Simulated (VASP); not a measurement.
# Be16CO in VASP: notebook

Be16CO is run at these levels: PBE; tasks: single point.

All numbers are computed with VASP 6.6.1; they aren't measurements. Logs are shortened: lines on timing, memory, paths and dates and some standing lists are left out, and cuts for length are marked.

## (1) The cell of the first run

The cell holds a slab with vacuum, 18 atoms: a = 4.525 Å, b = 4.525 Å, c = 23.476 Å, α = 90.00°, β = 90.00°, γ = 120.00°.

## (2) Single point, PBE

INCAR reads:

```
SYSTEM = Be16CO
PREC     = Accurate       ! precision mode
ENCUT    = 1000           ! plane-wave cutoff, eV
EDIFF    = 1E-6           ! SCF threshold, eV
ISMEAR   = 0              ! smearing method
SIGMA    = 0.1            ! smearing width, eV
LREAL    = Auto         
LASPH    = .TRUE.         ! aspherical terms in the spheres
NELM     = 120            ! most SCF steps
ALGO     = Normal         ! electronic algorithm
ISIF     = 2              ! what is computed and relaxed
LWAVE    = .FALSE.        ! write WAVECAR
LCHARG   = .TRUE.         ! write CHGCAR
LDIPOL   = .TRUE.       
IDIPOL   = 3            
DIPOL    = 0.5 0.5 0.308
GGA      = PE             ! functional
LELF     = .TRUE.         ! ELF
LVHAR    = .TRUE.       
LVACPOTAV= .TRUE.       
NBANDS   = 36             ! bands
GGA_COMPAT= .FALSE.      
NELMDL   = -8
```

KPOINTS reads:

```
regular mesh
0
G
  6 6 1
  0 0 0
```

POSCAR reads:

```
Be16CO
1.0
    4.5254381410      0.0000000000      0.0000000000
   -2.2627190705      3.9191443934      0.0000000000
    0.0000000000      0.0000000000     23.4761687145
Be C O
16 1 1
Direct
    0.3333333333      0.1666666667      0.1703855535
    0.3333333333      0.6666666667      0.1703855535
    0.8333333333      0.1666666667      0.1703855535
    0.8333333333      0.6666666667      0.1703855535
    0.1666666667      0.3333333333      0.2463521558
    0.1666666667      0.8333333333      0.2463521558
    0.6666666667      0.3333333333      0.2463521558
    0.6666666667      0.8333333333      0.2463521558
    0.3333333333      0.1666666667      0.3241941575
    0.3333333333      0.6666666667      0.3241941575
    0.8333333333      0.1666666667      0.3241941575
    0.8333333333      0.6666666667      0.3241941575
    0.1666666667      0.3333333333      0.4036505628
    0.1666666667      0.8333333333      0.4036505628
    0.6666666667      0.3333333333      0.4036505628
    0.6666666667      0.8333333333      0.4036505628
    0.1666666667      0.3333333333      0.4828798452
    0.3146581520      0.1853418480      0.4828798452
```

Potentials or basis: VASP PAW PBE potentials, release 64 (Be, C_h, O_h).

Command:

```
$ cat potpaw_PBE.64/Be/POTCAR potpaw_PBE.64/C_h/POTCAR potpaw_PBE.64/O_h/POTCAR > POTCAR
$ mpirun -np 1 vasp_std > vasp.out
```

OUTCAR:

```text
SYSTEM = Be16CO
   PREC = Accurate
   ENCUT = 1000
   EDIFF = 1E-6
   ISMEAR = 0
   LREAL = Auto
   LASPH = .TRUE.
   NELM = 120
   ISIF = 2
   GGA = PE
   NELMDL = -8

 ion  position               nearest neighbor table
   1  0.333  0.167  0.170-   5 2.21   7 2.21   6 2.21   3 2.26   3 2.26   2 2.26   2 2.26   4 2.26
                             4 2.26
   2  0.333  0.667  0.170-   6 2.21   8 2.21   5 2.21   4 2.26   4 2.26   3 2.26   1 2.26   1 2.26
                             3 2.26
   3  0.833  0.167  0.170-   7 2.21   5 2.21   8 2.21   1 2.26   1 2.26   2 2.26   4 2.26   4 2.26
                             2 2.26
   4  0.833  0.667  0.170-   8 2.21   6 2.21   7 2.21   2 2.26   2 2.26   1 2.26   3 2.26   3 2.26
                             1 2.26
   5  0.167  0.333  0.246-   1 2.21   3 2.21   2 2.21   9 2.25  11 2.25  10 2.25   7 2.26   7 2.26
                             6 2.26   6 2.26   8 2.26   8 2.26
   6  0.167  0.833  0.246-   2 2.21   4 2.21   1 2.21  10 2.25  12 2.25   9 2.25   8 2.26   8 2.26
                             7 2.26   5 2.26   5 2.26   7 2.26
   7  0.667  0.333  0.246-   3 2.21   1 2.21   4 2.21  11 2.25   9 2.25  12 2.25   5 2.26   5 2.26
                             6 2.26   8 2.26   8 2.26   6 2.26
   8  0.667  0.833  0.246-   4 2.21   2 2.21   3 2.21  12 2.25  10 2.25  11 2.25   6 2.26   6 2.26
                             5 2.26   7 2.26   7 2.26   5 2.26
   9  0.333  0.167  0.324-   5 2.25   7 2.25   6 2.25  11 2.26  11 2.26  12 2.26  10 2.26  10 2.26
                            12 2.26  13 2.28  15 2.28  14 2.28
  10  0.333  0.667  0.324-   6 2.25   8 2.25   5 2.25  12 2.26  12 2.26   9 2.26   9 2.26  11 2.26
                            11 2.26  14 2.28  16 2.28  13 2.28
  11  0.833  0.167  0.324-   7 2.25   5 2.25   8 2.25   9 2.26   9 2.26  12 2.26  12 2.26  10 2.26
                            10 2.26  15 2.28  13 2.28  16 2.28
  12  0.833  0.667  0.324-   8 2.25   6 2.25   7 2.25  10 2.26  10 2.26  11 2.26  11 2.26   9 2.26
                             9 2.26  16 2.28  14 2.28  15 2.28
  13  0.167  0.333  0.404-  17 1.86  15 2.26  15 2.26  14 2.26  14 2.26  16 2.26  16 2.26   9 2.28
                            11 2.28  10 2.28
  14  0.167  0.833  0.404-  16 2.26  16 2.26  13 2.26  13 2.26  15 2.26  15 2.26  10 2.28  12 2.28
                             9 2.28
  15  0.667  0.333  0.404-  13 2.26  13 2.26  16 2.26  16 2.26  14 2.26  14 2.26  11 2.28   9 2.28
                            12 2.28
  16  0.667  0.833  0.404-  14 2.26  14 2.26  15 2.26  15 2.26  13 2.26  13 2.26  12 2.28  10 2.28
                            11 2.28
  17  0.167  0.333  0.483-  18 1.16  13 1.86
  18  0.315  0.185  0.483-  17 1.16

  LATTYP: Found a hexagonal cell.
 ALAT       =     4.5254381410
 C/A-ratio  =     5.1876012848

  Lattice vectors:

 A1 = (   4.5254381410,   0.0000000000,   0.0000000000)
 A2 = (  -2.2627190705,   3.9191443934,   0.0000000000)
 A3 = (   0.0000000000,   0.0000000000,  23.4761687145)

Analysis of symmetry for initial positions (statically):
=====================================================================
 Subroutine PRICEL returns:
 Original cell was already a primitive cell.

 Routine SETGRP: Setting up the symmetry group for a
 hexagonal supercell.

 Subroutine GETGRP returns: Found  2 space group operations
 (whereof  1 operations were pure point group operations)
 out of a pool of 24 trial point group operations.

The static configuration has the point symmetry C_1 .
 The point group associated with its full space group is C_1h.

Analysis of symmetry for dynamics (positions and initial velocities):
=====================================================================
 Subroutine PRICEL returns:
 Original cell was already a primitive cell.

 Routine SETGRP: Setting up the symmetry group for a
 hexagonal supercell.

 Subroutine GETGRP returns: Found  2 space group operations
 (whereof  1 operations were pure point group operations)
 out of a pool of 24 trial point group operations.

The dynamic configuration has the point symmetry C_1 .
 The point group associated with its full space group is C_1h.

 Subroutine INISYM returns: Found  2 space group operations
 (whereof  1 operations are pure point group operations),
 and found     1 'primitive' translations

----------------------------------------------------------------------------------------

                                     Primitive cell

  volume of cell :     416.3697

  direct lattice vectors                    reciprocal lattice vectors
     4.525438141  0.000000000  0.000000000     0.220973079  0.127578867  0.000000000
    -2.262719071  3.919144393  0.000000000     0.000000000  0.255157733  0.000000000
     0.000000000  0.000000000 23.476168715     0.000000000  0.000000000  0.042596388

  length of vectors
     4.525438141  4.525438141 23.476168715     0.255157733  0.255157733  0.042596388

  position of ions in fractional coordinates (direct lattice)
     0.333333333  0.166666667  0.170385553
     0.333333333  0.666666667  0.170385553
     0.833333333  0.166666667  0.170385553
     0.833333333  0.666666667  0.170385553
     0.166666667  0.333333333  0.246352156
     0.166666667  0.833333333  0.246352156
[... 10 lines left out ...]
     0.166666667  0.333333333  0.482879845
     0.314658152  0.185341848  0.482879845

  ion indices of the primitive-cell ions
   primitive index   ion index
                 1           1
                 2           2
                 3           3
                 4           4
                 5           5
                 6           6
[... 10 lines left out ...]
                17          17
                18          18

----------------------------------------------------------------------------------------

 KPOINTS: regular mesh

Automatic generation of k-mesh.
 Grid dimensions read from file:
 generate k-points for:    6    6    1

 Generating k-lattice:

  Cartesian coordinates                     Fractional coordinates (reciprocal lattice)
     0.036828847  0.021263144  0.000000000     0.166666667  0.000000000  0.000000000
     0.000000000  0.042526289  0.000000000     0.000000000  0.166666667  0.000000000
     0.000000000  0.000000000  0.042596388     0.000000000  0.000000000  1.000000000

  Length of vectors
     0.042526289  0.042526289  0.042596388

  Shift w.r.t. Gamma in fractional coordinates (k-lattice)
     0.000000000  0.000000000  0.000000000

 Subroutine IBZKPT returns following result:
 ===========================================

 Found     13 irreducible k-points:

 Following reciprocal coordinates:
            Coordinates               Weight
  0.000000  0.000000  0.000000      1.000000
  0.166667  0.000000  0.000000      4.000000
 -0.166667  0.166667  0.000000      2.000000
  0.333333  0.000000  0.000000      4.000000
 -0.333333  0.333333  0.000000      2.000000
  0.500000  0.000000  0.000000      2.000000
  0.500000  0.500000  0.000000      1.000000
  0.166667  0.166667  0.000000      2.000000
 -0.166667  0.333333  0.000000      4.000000
  0.333333  0.166667  0.000000      4.000000
 -0.166667  0.500000  0.000000      4.000000
  0.500000  0.333333  0.000000      4.000000
  0.333333  0.333333  0.000000      2.000000
   k-points           NKPTS =     13   k-points in BZ     NKDIM =     13   number of bands    NBANDS=     36
   number of dos      NEDOS =    301   number of ions     NIONS =     18
   total plane-waves  NPLWV = 576000
   dimension x,y,z NGX =    48 NGY =   48 NGZ =  250
   dimension x,y,z NGXF=    96 NGYF=   96 NGZF=  500
   ions per type =              16   1   1
   NGX,Y,Z   is equivalent  to a cutoff of  17.63, 17.63, 17.70 a.u.
   NGXF,Y,Z  is equivalent  to a cutoff of  35.27, 35.27, 35.41 a.u.
 SYSTEM =  Be16CO
   PREC   = accura    normal or accurate (medium, high low for compatibility)
   ISTART =      0    job   : 0-new  1-cont  2-samecut
   ICHARG =      2    charge: 1-file 2-atom 10-const
   ISPIN  =      1    spin polarized calculation?
   LNONCOLLINEAR =      F non collinear calculations
   LSORBIT =      F    spin-orbit coupling
   LASPH  =      T    aspherical Exc in radial PAW
   ENCUT  = 1000.0 eV  73.50 Ry    8.57 a.u.  11.67 11.67 60.53*2*pi/ulx,y,z
   NELM   =    120;   NELMIN=  2; NELMDL= -8     # of ELM steps
   EDIFF  = 0.1E-05   stopping-criterion for ELM
   LREAL  =      T    real-space projection
   EDIFFG = 0.1E-04   stopping-criterion for IOM
   NSW    =      0    number of steps for IOM
   IBRION =     -1    ionic relax: 0-MD 1-quasi-New 2-CG
   NFREE  =      0    steps in history (QN), initial steepest desc. (CG)
   ISIF   =      2    stress and relaxation
   ISYM   =      2    0-nonsym 1-usesym 2-fastsym
   POTIM  = 0.5000    time-step for ionic-motion
   TEBEG  =    0.0;   TEEND  =   0.0 temperature during run
   PSTRESS=    0.0 pullay stress
   NELECT =      42.0000    total number of electrons
   NUPDOWN=      -1.0000    fix difference up-down
   EMIN   =  10.00;   EMAX   =-10.00  energy-range for DOS
   EFERMI =   0.00;   METHOD = LEGACY
   ISMEAR =     0;   SIGMA  =   0.10  broadening in eV -4-tet -1-fermi 0-gaus
   EFERMI_NEDOS =   21; number of points for ismear=-14 and -15
   IALGO  =     38    algorithm
   IMIX   =      4    mixing-type and parameters
     AMIX     =   0.40;   BMIX     =  1.00
     AMIX_MAG =   1.60;   BMIX_MAG =  1.00
  volume/ion in A,a.u.               =      23.13       156.10
  Fermi-wavevector in a.u.,A,eV,Ry     =   0.762076  1.440115  7.901715  0.580760
  Thomas-Fermi vector in A             =   1.861457
   LORBIT       =      0    0 simple, 1 ext, 2 COOP (PROOUT), +10 PAW based schemes
   GGA     = PE    functional components
   LHFCALC =     F    Hartree Fock is set to
   AEXX    =    0.0000 exact exchange contribution
   IVDW    =     0    specifies the selected vdW correction
   LEPSILON=     F    determine dielectric tensor
   LRPA    =     F    only Hartree local field effects (RPA)
 non-spin polarized calculation
 Gauss-broadening in eV      SIGMA  =   0.10
  energy-cutoff  :     1000.00
  volume of cell :      416.37
 maximum number of plane-waves:     29968
   NGX = 23   NGY = 23   NGZ =121

 dipolmoment           0.000000      0.000000      0.108210 electrons x Angstroem

 number of electron      42.0000000 magnetization

 dipolmoment           0.000000      0.000000     -0.060269 electrons x Angstroem

 Free energy of the ion-electron system (eV)
  ---------------------------------------------------
  ext. energy  EPLUGINS =         0.00000000
  ---------------------------------------------------
  free energy    TOTEN  =       -69.46510621 eV

  energy without entropy =      -69.43351240  energy(sigma->0) =      -69.44930931

 E-fermi :  -0.9995     XC(G=0):  -4.5756

 val. band max:       -1.0221038184   @ k =   0.5000   0.0000   0.0000
 cond. band min:      -0.9763207511   @ k =  -0.1667   0.3333   0.0000
 fundamental gap:      0.0457830673
 Fermi energy:        -0.9994680609

 k-point     1 :       0.0000    0.0000    0.0000
  band No.  band energies     occupation
      1     -25.8761      2.00000
      2     -11.2040      2.00000
      3     -11.1482      2.00000
      4     -10.2663      2.00000
      5      -9.2339      2.00000
      6      -8.5497      2.00000
[... 457 lines left out ...]
     32       4.4963      0.00000
     33       5.0173      0.00000
 [bands above 33 left out]

------------------------ aborting loop because EDIFF is reached ----------------------------------------

  FORCE on cell =-STRESS in cart. coord.  units (eV):
  Direction    XX          YY          ZZ          XY          YZ          ZX
  --------------------------------------------------------------------------------------
  -------------------------------------------------------------------------------------
  Total       -2.2441494     -3.8745206      3.6128796     -1.4119429      0.0874170     -0.1514103
  in kB       -8.6354152    -14.9090315     13.9022453     -5.4331112      0.3363779     -0.5826219
  external PRESSURE =      -3.2140671 kB  Pullay stress =       0.0000000 kB

 VOLUME and BASIS-vectors are now :
 -----------------------------------------------------------------------------
  energy-cutoff  :     1000.00
  volume of cell :      416.37
      direct lattice vectors                 reciprocal lattice vectors
     4.525438141  0.000000000  0.000000000     0.220973079  0.127578867  0.000000000
    -2.262719071  3.919144393  0.000000000     0.000000000  0.255157733  0.000000000
     0.000000000  0.000000000 23.476168715     0.000000000  0.000000000  0.042596388

 POSITION                                       TOTAL-FORCE (eV/Angst)
 -----------------------------------------------------------------------------------
      1.13136      0.65319      4.00000        -0.055720      0.032170     -0.077599
     -0.00000      2.61276      4.00000        -0.019201     -0.068296     -0.177114
      3.39408      0.65319      4.00000         0.049545      0.050777     -0.177114
      2.26272      2.61276      4.00000        -0.007801      0.004504     -0.140724
      0.00000      1.30638      5.78340        -0.013676      0.007896      0.487179
     -1.13136      3.26595      5.78340        -0.011898     -0.079887      0.260863
[... 10 lines left out ...]
      0.00000      1.30638     11.33617        -1.924741      1.111250      1.342370
      1.00459      0.72638     11.33617         1.826460     -1.054507      1.217724
 -----------------------------------------------------------------------------------
    total drift:                               -0.001241      0.000717     -0.035839

  FREE ENERGIE OF THE ION-ELECTRON SYSTEM (eV)
  ---------------------------------------------------
  free  energy   TOTEN  =       -69.4651062112 eV

  energy  without entropy=      -69.4335124005  energy(sigma->0) =      -69.44930931

 vacuum level on the upper side and lower side of the slab         3.642         4.258
```

Run time: 24 min. Hardware: 1 thread of Intel Xeon Platinum 8559C (Emerald Rapids), shared host; peak memory 1.2 GiB.

What came out:

| Item | Value |
| --- | --- |
| Free energy | -69.4651 eV |
| Largest force | 2.596 eV/Å |
| Band gap on the k mesh | zero (bands 21 and 22 overlap by 1.06 eV) |

Forces in eV/Å, atoms in the order of the input:
```
Be  -0.056  0.032 -0.078
Be  -0.019 -0.068 -0.177
Be   0.050  0.051 -0.177
Be  -0.008  0.005 -0.141
Be  -0.014  0.008  0.487
Be  -0.012 -0.080  0.261
Be   0.063  0.050  0.261
Be   0.034 -0.020  0.123
Be   0.123 -0.071  0.392
Be  -0.026  0.166 -0.094
Be  -0.157 -0.061 -0.094
Be   0.001  0.000 -0.235
Be  -0.634  0.366 -0.820
Be   0.176 -0.621 -0.733
Be   0.626  0.158 -0.733
Be  -0.050  0.029 -0.801
C   -1.925  1.111  1.342
O    1.826 -1.055  1.218
```

## (3) Single point, PBE

INCAR reads:

```
  ALGO = Normal
  DIPOL = 0.5 0.5 0.308
  EDIFF = 1E-6
  ENCUT = 1000
  GGA = PE
  GGA_COMPAT = False
  IDIPOL = 3
  ISIF = 2
  ISMEAR = 0
  LASPH = True
  LCHARG = False
  LDIPOL = True
  LREAL = Auto
  LWAVE = False
  NBANDS = 36
  NELM = 120
  NELMDL = -8
  PREC = Accurate
  SIGMA = 0.1
```

KPOINTS reads:

```
k-points
0
Gamma
  6 6 1
```

Changes to POSCAR since step 2:

```diff
@@ -24,3 +24,3 @@
     0.6666666667      0.8333333333      0.4036505628
-    0.1666666667      0.3333333333      0.4828798452
-    0.3146581520      0.1853418480      0.4828798452
+    0.1666666667      0.3333333333      0.4735086397
+    0.3096154644      0.1903845356      0.4862973574
```

Potentials or basis: VASP PAW PBE potentials, release 64 (Be, C_h, O_h).

Command:

```
$ cat potpaw_PBE.64/Be/POTCAR potpaw_PBE.64/C_h/POTCAR potpaw_PBE.64/O_h/POTCAR > POTCAR
$ mpirun -np 1 vasp_std > vasp.out
```

It took 25 min on 1 thread of Intel Xeon 6975P-C (Granite Rapids), shared host; peak memory 1.2 GiB.

It converged, with:

| Quantity | Value |
| --- | --- |
| Free energy | -69.1496 eV |
| Largest force | 3.058 eV/Å |
| Band gap on the k mesh | zero (bands 21 and 22 overlap by 0.96 eV) |

Forces in eV/Å, atoms in the order of the input:
```
Be  -0.068  0.039 -0.075
Be  -0.047 -0.107 -0.166
Be   0.069  0.094 -0.166
Be   0.018 -0.011 -0.111
Be  -0.001  0.001  0.507
Be  -0.032 -0.063  0.289
Be   0.038  0.059  0.289
Be   0.057 -0.033  0.065
Be   0.116 -0.067  0.352
Be  -0.022  0.161 -0.035
Be  -0.151 -0.061 -0.035
Be  -0.027  0.016 -0.249
Be  -0.792  0.457 -2.704
Be   0.095 -0.305 -0.849
Be   0.312  0.070 -0.849
Be  -0.027  0.016 -0.655
C   -1.187  0.686  1.997
O    1.649 -0.952  2.394
```

Levels at points of the mesh, in eV from the Fermi level:
| k point | band 19 | band 20 | band 21 | band 22 | band 23 | band 24 |
| --- | --- | --- | --- | --- | --- | --- |
| (0.00, 0.00, 0.00) | -1.80 | -1.79 | -1.78 | -0.64 | 0.20 | 1.46 |
| (0.50, 0.00, 0.00) | -0.93 | -0.16 | 0.31 | 0.59 | 0.90 | 1.89 |
| (0.50, 0.50, 0.00) | -0.97 | 0.10 | 0.22 | 0.46 | 0.84 | 1.97 |

## (4) Single point, PBE

INCAR reads:

```
SYSTEM = Be16CO
ALGO = Normal
DIPOL = 0.5 0.5 0.310
EDIFF = 1E-6
ENCUT = 1000
GGA = PE
GGA_COMPAT = .FALSE.
IDIPOL = 3
ISIF = 2
ISMEAR = 0
LASPH = .TRUE.
LCHARG = .TRUE.
LDIPOL = .TRUE.
LELF = .TRUE.
LREAL = Auto
LVACPOTAV = .TRUE.
LVHAR = .TRUE.
LWAVE = .FALSE.
NBANDS = 36
NELM = 120
NELMDL = -8
PREC = Accurate
SIGMA = 0.1
```

KPOINTS reads:

```
k-points
0
G
  6 6 1
  0 0 0
```

Changes to POSCAR since step 3:

```diff
@@ -25,2 +25,2 @@
     0.1666666667      0.3333333333      0.4735086397
-    0.3096154644      0.1903845356      0.4862973574
+    0.2049696816      0.2950303184      0.5212367836
```

Command:

```
$ cat potpaw_PBE.64/Be/POTCAR potpaw_PBE.64/C_h/POTCAR potpaw_PBE.64/O_h/POTCAR > POTCAR
$ mpirun -np 1 vasp_std > vasp.out
```

Run time: 29 min. Hardware: 1 thread of Intel Xeon Platinum 8259CL at 2.50GHz (Skylake/Cascade Lake), shared host; peak memory 1.2 GiB.

Results (log left out):

* Free energy: -71.7444 eV
* Largest force: 1.156 eV/Å
* Band gap on the k mesh: zero (bands 21 and 22 overlap by 1.17 eV)

Forces in eV/Å, atoms in the order of the input:
```
Be  -0.041  0.024 -0.133
Be  -0.010 -0.051 -0.109
Be   0.039  0.034 -0.109
Be   0.011 -0.007 -0.104
Be  -0.002  0.001  0.509
Be  -0.057 -0.033  0.234
Be   0.000  0.066  0.234
Be   0.058 -0.033  0.215
Be   0.178 -0.103 -0.045
Be  -0.008  0.196  0.067
Be  -0.174 -0.091  0.067
Be  -0.002  0.001 -0.123
Be  -0.177  0.102 -0.045
Be  -0.101  0.078 -0.382
Be  -0.118  0.048 -0.382
Be   0.081 -0.047 -0.370
C    0.963 -0.556  0.314
O   -0.641  0.370  0.164
```

Levels at points of the mesh, in eV from the Fermi level:
```
           k point  band 19  band 20  band 21  band 22  band 23  band 24
(0.00, 0.00, 0.00)    -1.82    -1.82    -1.81    -0.84     1.86     2.08
(0.50, 0.00, 0.00)    -0.88    -0.25     0.33     0.51     1.75     2.50
(0.50, 0.50, 0.00)    -0.88    -0.24     0.33     0.51     1.71     2.60
```

## (5) The runs side by side

| cell | gap on the mesh (eV) | largest force (eV/Å) |
| --- | --- | --- |
| as given, atomic positions A | none | 2.60 |
| as given, atomic positions B | none | 3.06 |
| as given, atomic positions C | none | 1.16 |

Alike in all rows: task single point; level PBE; potentials or basis VASP PAW PBE potentials, release 64 (Be, C_h, O_h); no spin polarisation; k mesh 6 × 6 × 1; cutoff (eV) 1000; smearing gaussian 0.1 eV.

Absolute energies hang on the potentials; compare differences alone.

The gap in the log of VASP goes by the Fermi energy; the results here count the filled bands.